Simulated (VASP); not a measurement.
Set up this calculation in VASP 6.6.1, as the native input.

| Property | Result |
| --- | --- |
| Task | single point |
| Functional | PBE |
| Potentials or basis | VASP PAW PBE potentials, release 64 (Tl_d) |
| Cutoff | 520 eV |
| k mesh | 18 × 18 × 10 |
| Occupations | gaussian, width 0.15 eV |
| Spin | no spin polarisation |
| Dipole correction | no |
| Further INCAR settings | ALGO = Fast; EDIFF = 1e-06; NBANDS = 20 |

The structure of Tl lies in POSCAR:

```
Tl
1.0
    3.7324782250      0.0000000000      0.0000000000
   -1.8662391125      3.2324209619      0.0000000000
    0.0000000000      0.0000000000      5.7460000000
Tl
2
Direct
    0.3333333333      0.6666666667      0.2500000000
    0.6666666667      0.3333333333      0.7500000000
```

This cell differs from its parent crystal: strain +0.080 along x and y, +0.040 along z.

One way to write it, as run:

INCAR

```
PREC = Accurate ; ENCUT = 520
EDIFF = 1E-6 ; ISMEAR = 0
SIGMA = 0.15 ; LREAL = F
LASPH = T ; NELM = 80
ALGO = Fast ; ISIF = 2
LWAVE = F ; LCHARG = F
GGA = PE ; NBANDS = 20
```

KPOINTS

```
Automatic mesh
0
Gamma
  18 18 10
```

Potentials or basis: VASP PAW PBE potentials, release 64 (Tl_d).

The run is started by

```console
$ cat potpaw_PBE.64/Tl_d/POTCAR > POTCAR
$ mpirun -np 1 vasp_std > vasp.out
```

Results of the run:

- Pressure: -2.0 GPa
- Band gap on the k mesh: zero (bands 13 and 14 overlap by 4.86 eV)

Caveat: the cell differs from its parent crystal (strain +0.080 along x and y, +0.040 along z); spin-orbit coupling is left out, which moves the levels of the heavy elements.

It took 2.5 min on 1 thread of Intel Xeon 8481C, on a shared host, peak memory 0.37 GiB.
